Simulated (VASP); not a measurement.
Here is a VASP 6.6.1 calculation.

INCAR

```
SYSTEM = Sc
  PREC = Accurate
  ENCUT = 400
  EDIFF = 1E-6
  ISMEAR = -1
  SIGMA = 0.1
  LREAL = .False.
  LASPH = .True.
  NELM = 120
  ALGO = Normal
  ISIF = 2
  LWAVE = .False.
  LCHARG = .False.
  GGA = PE
  NBANDS = 12
  GGA_COMPAT = .False.
```

The input KPOINTS:

```
regular mesh
0
Gamma
  1 1 1
  0 0 0
```

POSCAR

```
Sc
1.0
    8.5000000000      0.0000000000      0.0000000000
    0.0000000000      8.5000000000      0.0000000000
    0.0000000000      0.0000000000      8.5000000000
Sc
1
Direct
    0.5100000000      0.5200000000      0.4900000000
```

Potentials or basis: VASP PAW PBE potentials, release 64 (Sc_sv).

Run with:

```console
$ cat potpaw_PBE.64/Sc_sv/POTCAR > POTCAR
$ mpirun -np 1 vasp_gam > vasp.out
```

(1) What does it give for the gap between the frontier levels?

## Answers

(1) zero (an odd number of electrons rules out a gap without spin polarisation).

Timing: the PBE single point behind this needed 9.9 s of wall time on one MPI rank of AMD EPYC 9R45 (Zen 5). The host was shared, so the time is rough.
